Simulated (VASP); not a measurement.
# RbLa2 (I4/mcm) in VASP: single point with PBE

Aim: the single point of RbLa2 with PBE.

Program: VASP 6.6.1. These are calculated values, not measurements. Logs are shortened: lines on timing, memory, paths and dates and some standing lists are left out, and cuts for length are marked.

### 1 The cell of the first run

Symmetry: I4/mcm, No. 140, tetragonal system. Conventional cell: a = 8.307 Å, b = 8.307 Å, c = 7.319 Å, α = 90.00°, β = 90.00°, γ = 90.00°. Within 4.7 Å of Rb (site symmetry 422) lie 8 La at 3.57 Å and 2 Rb at 3.66 Å. Within 4.7 Å of La (site symmetry m2m) lie 4 Rb at 3.57 Å and 11 La at 4.07 to 4.67 Å.

The cell was generated, and may not be a known phase.

### 2 Single point, PBE

INCAR reads:

```
SYSTEM = RbLa2
  PREC = Accurate
  ENCUT = 500
  EDIFF = 1E-6
  ISMEAR = 0
  SIGMA = 0.1
  LREAL = .False.
  LASPH = .True.
  NELM = 300
  ALGO = All
  ISIF = 2
  LWAVE = .False.
  LCHARG = .False.
  GGA = PE
  NBANDS = 40
  GGA_COMPAT = .False.
  LMAXMIX = 6
  ISEARCH = 1
  KPAR = 4
```

KPOINTS reads:

```
Automatic mesh
0
Gamma
  4 4 4
  0 0 0
```

POSCAR reads:

```
RbLa2
1.0
   -4.1537191700      4.1537191700      3.6593374600
    4.1537191700     -4.1537191700      3.6593374600
    4.1537191700      4.1537191700     -3.6593374600
Rb La
2 4
Direct
    0.2500000000      0.2500000000      0.0000000000
    0.7500000000      0.7500000000      0.0000000000
    0.6744000000      0.1744000000      0.8488000000
    0.1744000000      0.3256000000      0.5000000000
    0.3256000000      0.8256000000      0.1512000000
    0.8256000000      0.6744000000      0.5000000000
```

Potentials or basis: VASP PAW PBE potentials, release 64 (Rb_sv, La).

Started as:

```bash
$ cat potpaw_PBE.64/Rb_sv/POTCAR potpaw_PBE.64/La/POTCAR > POTCAR
$ mpirun -np 4 vasp_std > vasp.out
```

OUTCAR:

```text
SYSTEM = RbLa2
   PREC = Accurate
   ENCUT = 500
   EDIFF = 1E-6
   ISMEAR = 0
   LREAL = .False.
   LASPH = .True.
   NELM = 300
   ISIF = 2
   GGA = PE

 ion  position               nearest neighbor table
   1  0.250  0.250  0.000-   5 3.57   3 3.57   4 3.57   5 3.57   4 3.57   3 3.57   6 3.57   6 3.57
                             2 3.66   2 3.66
   2  0.750  0.750  0.000-   5 3.57   3 3.57   5 3.57   6 3.57   6 3.57   3 3.57   4 3.57   4 3.57
                             1 3.66   1 3.66
   3  0.674  0.174  0.849-   1 3.57   2 3.57   1 3.57   2 3.57
   4  0.174  0.326  0.500-   1 3.57   1 3.57   2 3.57   2 3.57
   5  0.326  0.826  0.151-   1 3.57   2 3.57   1 3.57   2 3.57
   6  0.826  0.674  0.500-   2 3.57   2 3.57   1 3.57   1 3.57

  LATTYP: Found a body centered tetragonal cell.
 ALAT       =     8.3074383400
 C/A-ratio  =     0.8809785424

  Lattice vectors:

 A1 = (  -4.1537191700,   4.1537191700,   3.6593374600)
 A2 = (   4.1537191700,  -4.1537191700,   3.6593374600)
 A3 = (   4.1537191700,   4.1537191700,  -3.6593374600)

Analysis of symmetry for initial positions (statically):
=====================================================================
 Subroutine PRICEL returns:
 Original cell was already a primitive cell.

 Routine SETGRP: Setting up the symmetry group for a
 body centered tetragonal supercell.

 Subroutine GETGRP returns: Found 16 space group operations
 (whereof  8 operations were pure point group operations)
 out of a pool of 16 trial point group operations.

The static configuration has the point symmetry C_4h.
 The point group associated with its full space group is D_4h.

Analysis of symmetry for dynamics (positions and initial velocities):
=====================================================================
 Subroutine PRICEL returns:
 Original cell was already a primitive cell.

 Routine SETGRP: Setting up the symmetry group for a
 body centered tetragonal supercell.

 Subroutine GETGRP returns: Found 16 space group operations
 (whereof  8 operations were pure point group operations)
 out of a pool of 16 trial point group operations.

The dynamic configuration has the point symmetry C_4h.
 The point group associated with its full space group is D_4h.

 Subroutine INISYM returns: Found 16 space group operations
 (whereof  8 operations are pure point group operations),
 and found     1 'primitive' translations

----------------------------------------------------------------------------------------

                                     Primitive cell

  volume of cell :     252.5438

  direct lattice vectors                    reciprocal lattice vectors
    -4.153719170  4.153719170  3.659337460     0.000000000  0.120374050  0.136636756
     4.153719170 -4.153719170  3.659337460     0.120374050  0.000000000  0.136636756
     4.153719170  4.153719170 -3.659337460     0.120374050  0.120374050  0.000000000

  length of vectors
     6.920803171  6.920803171  6.920803171     0.182097543  0.182097543  0.170234614

  position of ions in fractional coordinates (direct lattice)
     0.250000000  0.250000000  0.000000000
     0.750000000  0.750000000  0.000000000
     0.674400000  0.174400000  0.848800000
     0.174400000  0.325600000  0.500000000
     0.325600000  0.825600000  0.151200000
     0.825600000  0.674400000  0.500000000

  ion indices of the primitive-cell ions
   primitive index   ion index
                 1           1
                 2           2
                 3           3
                 4           4
                 5           5
                 6           6

----------------------------------------------------------------------------------------

 KPOINTS: Automatic mesh

Automatic generation of k-mesh.
 Grid dimensions read from file:
 generate k-points for:    4    4    4

 Generating k-lattice:

  Cartesian coordinates                     Fractional coordinates (reciprocal lattice)
     0.000000000  0.030093513  0.034159189     0.250000000  0.000000000  0.000000000
     0.030093513  0.000000000  0.034159189     0.000000000  0.250000000  0.000000000
     0.030093513  0.030093513  0.000000000     0.000000000  0.000000000  0.250000000

  Length of vectors
     0.045524386  0.045524386  0.042558654

  Shift w.r.t. Gamma in fractional coordinates (k-lattice)
     0.000000000  0.000000000  0.000000000

 Subroutine IBZKPT returns following result:
 ===========================================

 Found     13 irreducible k-points:

 Following reciprocal coordinates:
            Coordinates               Weight
  0.000000  0.000000  0.000000      1.000000
  0.250000 -0.000000  0.000000      8.000000
  0.500000 -0.000000  0.000000      4.000000
  0.250000  0.250000  0.000000      8.000000
  0.500000  0.250000  0.000000     16.000000
 -0.250000  0.250000  0.000000      4.000000
  0.500000  0.500000  0.000000      2.000000
  0.250000  0.250000  0.250000      2.000000
 -0.250000  0.250000  0.250000      4.000000
  0.500000  0.500000  0.250000      4.000000
 -0.250000  0.500000  0.250000      8.000000
 -0.250000 -0.250000  0.250000      2.000000
  0.500000  0.500000  0.500000      1.000000
   k-points           NKPTS =     13   k-points in BZ     NKDIM =     13   number of bands    NBANDS=     40
   number of dos      NEDOS =    301   number of ions     NIONS =      6
   total plane-waves  NPLWV = 125000
   dimension x,y,z NGX =    50 NGY =   50 NGZ =   50
   dimension x,y,z NGXF=   100 NGYF=  100 NGZF=  100
   ions per type =               2   4
   NGX,Y,Z   is equivalent  to a cutoff of  12.01, 12.01, 12.01 a.u.
   NGXF,Y,Z  is equivalent  to a cutoff of  24.02, 24.02, 24.02 a.u.
 SYSTEM =  RbLa2
   PREC   = accura    normal or accurate (medium, high low for compatibility)
   ISTART =      0    job   : 0-new  1-cont  2-samecut
   ICHARG =      2    charge: 1-file 2-atom 10-const
   ISPIN  =      1    spin polarized calculation?
   LNONCOLLINEAR =      F non collinear calculations
   LSORBIT =      F    spin-orbit coupling
   LASPH  =      T    aspherical Exc in radial PAW
   ENCUT  =  500.0 eV  36.75 Ry    6.06 a.u.  12.62 12.62 12.62*2*pi/ulx,y,z
   NELM   =    300;   NELMIN=  2; NELMDL= -5     # of ELM steps
   EDIFF  = 0.1E-05   stopping-criterion for ELM
   LREAL  =      F    real-space projection
   EDIFFG = 0.1E-04   stopping-criterion for IOM
   NSW    =      0    number of steps for IOM
   IBRION =     -1    ionic relax: 0-MD 1-quasi-New 2-CG
   NFREE  =      0    steps in history (QN), initial steepest desc. (CG)
   ISIF   =      2    stress and relaxation
   ISYM   =      2    0-nonsym 1-usesym 2-fastsym
   POTIM  = 0.5000    time-step for ionic-motion
   TEBEG  =    0.0;   TEEND  =   0.0 temperature during run
   PSTRESS=    0.0 pullay stress
   NELECT =      62.0000    total number of electrons
   NUPDOWN=      -1.0000    fix difference up-down
   EMIN   =  10.00;   EMAX   =-10.00  energy-range for DOS
   EFERMI =   0.00;   METHOD = LEGACY
   ISMEAR =     0;   SIGMA  =   0.10  broadening in eV -4-tet -1-fermi 0-gaus
   EFERMI_NEDOS =   21; number of points for ismear=-14 and -15
   IALGO  =     58    algorithm
   IMIX   =      4    mixing-type and parameters
     AMIX     =   0.40;   BMIX     =  1.00
     AMIX_MAG =   1.60;   BMIX_MAG =  1.00
  volume/ion in A,a.u.               =      42.09       284.04
  Fermi-wavevector in a.u.,A,eV,Ry     =   1.025085  1.937130 14.296988  1.050799
  Thomas-Fermi vector in A             =   2.158906
   LORBIT       =      0    0 simple, 1 ext, 2 COOP (PROOUT), +10 PAW based schemes
   GGA     = PE    functional components
   LHFCALC =     F    Hartree Fock is set to
   AEXX    =    0.0000 exact exchange contribution
   IVDW    =     0    specifies the selected vdW correction
   LEPSILON=     F    determine dielectric tensor
   LRPA    =     F    only Hartree local field effects (RPA)
 non-spin polarized calculation
 Gauss-broadening in eV      SIGMA  =   0.10
  energy-cutoff  :      500.00
  volume of cell :      252.54
 maximum number of plane-waves:      6449
   NGX = 25   NGY = 25   NGZ = 25

 number of electron      61.9999997 magnetization

 Free energy of the ion-electron system (eV)
  ---------------------------------------------------
  ext. energy  EPLUGINS =         0.00000000
  ---------------------------------------------------
  free energy    TOTEN  =       -16.08460022 eV

  energy without entropy =      -16.01985932  energy(sigma->0) =      -16.05222977

 E-fermi :   5.1826     XC(G=0):  -8.6687

 val. band max:        5.1749243720   @ k =   0.5000   0.5000   0.5000
 cond. band min:       5.2060590597   @ k =  -0.2500   0.5000   0.2500
 fundamental gap:      0.0311346877
 Fermi energy:         5.1825671549

 k-point     1 :       0.0000    0.0000    0.0000
  band No.  band energies     occupation
      1     -28.3184      2.00000
      2     -28.2883      2.00000
      3     -28.2688      2.00000
      4     -28.2688      2.00000
      5     -23.0329      2.00000
      6     -22.9584      2.00000
[... 32 lines left out ...]
     39       6.2282      0.00000
     40       6.2373      0.00000

 k-point     2 :       0.2500   -0.0000    0.0000
  band No.  band energies     occupation
      1     -28.3105      2.00000
      2     -28.2869      2.00000
      3     -28.2744      2.00000
      4     -28.2721      2.00000
      5     -23.0235      2.00000
      6     -22.9709      2.00000
[... 32 lines left out ...]
     39       6.1879      0.00000
     40       6.2382      0.00000

 k-point     3 :       0.5000   -0.0000    0.0000
  band No.  band energies     occupation
      1     -28.2933      2.00000
      2     -28.2933      2.00000
      3     -28.2785      2.00000
      4     -28.2785      2.00000
      5     -22.9987      2.00000
      6     -22.9987      2.00000
[... 380 lines left out ...]
  band No.  band energies     occupation
      1     -28.3020      2.00000
      2     -28.2807      2.00000
      3     -28.2807      2.00000
      4     -28.2802      2.00000
      5     -23.0007      2.00000
      6     -22.9967      2.00000
[... 32 lines left out ...]
     39       6.1479      0.00000
     40       6.1781      0.00000

 k-point    13 :       0.5000    0.5000    0.5000
  band No.  band energies     occupation
      1     -28.2925      2.00000
      2     -28.2925      2.00000
      3     -28.2856      2.00000
      4     -28.2721      2.00000
      5     -23.0423      2.00000
      6     -22.9600      2.00000
[... 32 lines left out ...]
     39       6.0347      0.00000
     40       6.2011      0.00000

------------------------ aborting loop because EDIFF is reached ----------------------------------------

  FORCE on cell =-STRESS in cart. coord.  units (eV):
  Direction    XX          YY          ZZ          XY          YZ          ZX
  --------------------------------------------------------------------------------------
  -------------------------------------------------------------------------------------
  Total        1.5498525      1.5498525      0.2332637      0.0000000      0.0000000      0.0000000
  in kB        9.8325062      9.8325062      1.4798613      0.0000000      0.0000000      0.0000000
  external PRESSURE =       7.0482913 kB  Pullay stress =       0.0000000 kB

 VOLUME and BASIS-vectors are now :
 -----------------------------------------------------------------------------
  energy-cutoff  :      500.00
  volume of cell :      252.54
      direct lattice vectors                 reciprocal lattice vectors
    -4.153719170  4.153719170  3.659337460     0.000000000  0.120374050  0.136636756
     4.153719170 -4.153719170  3.659337460     0.120374050  0.000000000  0.136636756
     4.153719170  4.153719170 -3.659337460     0.120374050  0.120374050  0.000000000

 POSITION                                       TOTAL-FORCE (eV/Angst)
 -----------------------------------------------------------------------------------
      0.00000      0.00000      1.82967        -0.000000     -0.000000      0.000000
      0.00000      0.00000      5.48901        -0.000000     -0.000000      0.000000
      1.44882      5.60254      0.00000        -0.528836     -0.528836      0.000000
      2.70490      1.44882      0.00000         0.528836     -0.528836     -0.000000
      2.70490     -1.44882      3.65934         0.528836      0.528836     -0.000000
      1.44882      2.70490      3.65934        -0.528836      0.528836      0.000000
 -----------------------------------------------------------------------------------
    total drift:                               -0.000000     -0.000000      0.000000

  FREE ENERGIE OF THE ION-ELECTRON SYSTEM (eV)
  ---------------------------------------------------
  free  energy   TOTEN  =       -16.0846002152 eV

  energy  without entropy=      -16.0198619542  energy(sigma->0) =      -16.05223108
```

Run time: 3.5 min. Hardware: 4 MPI ranks of Intel Xeon Platinum 8488C (Sapphire Rapids), shared host; peak memory 0.5 GiB.

What came out:

| Item | Value |
| --- | --- |
| Free energy | -16.0846 eV |
| Pressure | 0.7 GPa |
| Largest force | 0.748 eV/Å |
| Band gap on the k mesh | zero (bands 31 and 32 overlap by 0.40 eV) |

Forces on the atoms (eV/Å):
```
Rb   0.000  0.000  0.000
Rb   0.000  0.000  0.000
La  -0.529 -0.529  0.000
La   0.529 -0.529  0.000
La   0.529  0.529  0.000
La  -0.529  0.529  0.000
```

Stress tensor (GPa, compression positive):
```
0.98 0.00 0.00
0.00 0.98 0.00
0.00 0.00 0.15
```

Caveat: spin-orbit coupling is left out, which moves the levels of the heavy elements.

The gap in the log of VASP goes by the Fermi energy; the results here count the filled bands.